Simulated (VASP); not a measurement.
A run of VASP 6.6.1 is set up as follows.

File POSCAR:

```
HfO2
1.0
    5.5407018328      0.0000000000      0.0000000000
    0.0000000000      3.3166991134      0.0000000000
    0.0000000000      0.0000000000      6.4680332083
Hf O
4 8
Direct
    0.7521221756      0.2500000000      0.1089706687
    0.2478778244      0.7500000000      0.8910293313
    0.2521221756      0.2500000000      0.3910293313
    0.7478778244      0.7500000000      0.6089706687
    0.9775199784      0.7500000000      0.3404018056
    0.0224800216      0.2500000000      0.6595981944
    0.4775199784      0.7500000000      0.1595981944
    0.5224800216      0.2500000000      0.8404018056
    0.8602156528      0.7500000000      0.9243152393
    0.1397843472      0.2500000000      0.0756847607
    0.3602156528      0.7500000000      0.5756847607
    0.6397843472      0.2500000000      0.4243152393
```

File INCAR.step1:

```
PREC     = Accurate       # precision mode
ENCUT    = 520            # plane-wave cutoff, eV
ISMEAR   = 0              # smearing method
SIGMA    = 0.02           # smearing width, eV
LREAL    = False          # projectors in reciprocal space
LASPH    = True           # aspherical terms in the spheres
NELM     = 100            # most SCF steps
NBANDS   = 56             # bands
GGA      = PE             # functional
ALGO     = Normal         # electronic algorithm
EDIFF    = 1E-4           # SCF threshold, eV
LWAVE    = True           # write WAVECAR
LCHARG   = False          # write CHGCAR
```

Contents of INCAR.step2:

```
PREC     = Accurate       # precision mode
ENCUT    = 520            # plane-wave cutoff, eV
EDIFF    = 1E-6           # SCF threshold, eV
ISMEAR   = 0              # smearing method
SIGMA    = 0.02           # smearing width, eV
LREAL    = False          # projectors in reciprocal space
LASPH    = True           # aspherical terms in the spheres
NELM     = 100            # most SCF steps
ALGO     = Normal         # electronic algorithm
ISIF     = 2              # what is computed and relaxed
LWAVE    = False          # write WAVECAR
LCHARG   = False          # write CHGCAR
METAGGA  = R2SCAN         # meta-GGA
LMIXTAU  = True         
NBANDS   = 56             # bands
ISTART   = 1
```

The input KPOINTS:

```
regular mesh
0
Gamma
  4 8 4
```

Potentials or basis: VASP PAW PBE potentials, release 64 (Hf_pv, O).

Run with:

```console
$ cat potpaw_PBE.64/Hf_pv/POTCAR potpaw_PBE.64/O/POTCAR > POTCAR
$ cp INCAR.step1 INCAR
$ mpirun -np 1 vasp_std > vasp.out
$ cp INCAR.step2 INCAR
$ mpirun -np 1 vasp_std > vasp.out
```

Problem. Predict the band gap on the k mesh.

Solution. 3.93 eV.

Problem. Estimate the pressure.

Solution. -4.0 GPa.

Problem. Predict the largest force.

Solution. 0.075 eV/Å.

Stress tensor (GPa, compression positive):
```
-3.89  0.00  0.00
 0.00 -3.97  0.00
 0.00  0.00 -4.05
```

Caveat: the cell stands under tension; the PAW data sets were made with another functional, which shifts forces and pressure a little; spin-orbit coupling is left out, which moves the levels of the heavy elements. A k mesh can miss the band edges.

The r2SCAN single point behind this (12 atoms in its input) took 30 min of wall time on one MPI rank of Intel Xeon 8481C. The host was shared with other jobs.
